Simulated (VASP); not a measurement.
Input of a VASP 6.6.1 run:

The input POSCAR:

```
CsZnI3
1.0
    5.8760212836      0.0000000000      0.0000000000
    0.0000000000      5.8760212836      0.0000000000
    0.0000000000      0.0000000000      5.8760212836
Cs Zn I
1 1 3
Direct
    0.0000000000      0.0000000000      0.0000000000
    0.5000000000      0.5000000000      0.5000000000
    0.5000000000      0.5000000000      0.0000000000
    0.5000000000      0.0000000000      0.5000000000
    0.0000000000      0.5000000000      0.5000000000
```

Contents of INCAR.step1:

```
ALGO = Normal
EDIFF = 1E-5
ENCUT = 550
GGA = PE
GGA_COMPAT = F
ISMEAR = -1
LASPH = T
LCHARG = F
LREAL = F
LWAVE = T
NBANDS = 29
NELM = 120
PREC = Accurate
SIGMA = 0.02
```

INCAR.step2

```
ALGO = Normal
EDIFF = 1E-6
ENCUT = 550
GGA_COMPAT = F
ISIF = 2
ISMEAR = -1
ISTART = 1
LASPH = T
LCHARG = F
LMIXTAU = T
LREAL = F
LWAVE = F
METAGGA = R2SCAN
NBANDS = 29
NELM = 120
PREC = Accurate
SIGMA = 0.02
```

The input KPOINTS:

```
k-points
0
Gamma
  4 4 4
```

Potentials or basis: VASP PAW PBE potentials, release 64 (Cs_sv, Zn, I).

The run is started by

```bash
$ cat potpaw_PBE.64/Cs_sv/POTCAR potpaw_PBE.64/Zn/POTCAR potpaw_PBE.64/I/POTCAR > POTCAR
$ cp INCAR.step1 INCAR
$ mpirun -np 1 vasp_std > vasp.out
$ cp INCAR.step2 INCAR
$ mpirun -np 1 vasp_std > vasp.out
```

Task: Predict the pressure.

Result: -1.2 GPa.

Task: Estimate the band gap on the k mesh.

Result: Zero (bands 21 and 22 overlap by 0.40 eV).

Caveat: semilocal functionals underestimate gaps, and a narrow one can read as zero; the PAW data sets were made with another functional, which shifts forces and pressure a little; spin-orbit coupling is left out, which moves the levels of the heavy elements.

Cost: the r2SCAN single point behind this (5 atoms in its input) took 3.2 min of wall time on one MPI rank of Intel Xeon 8481C. The host was shared, so the time is rough.
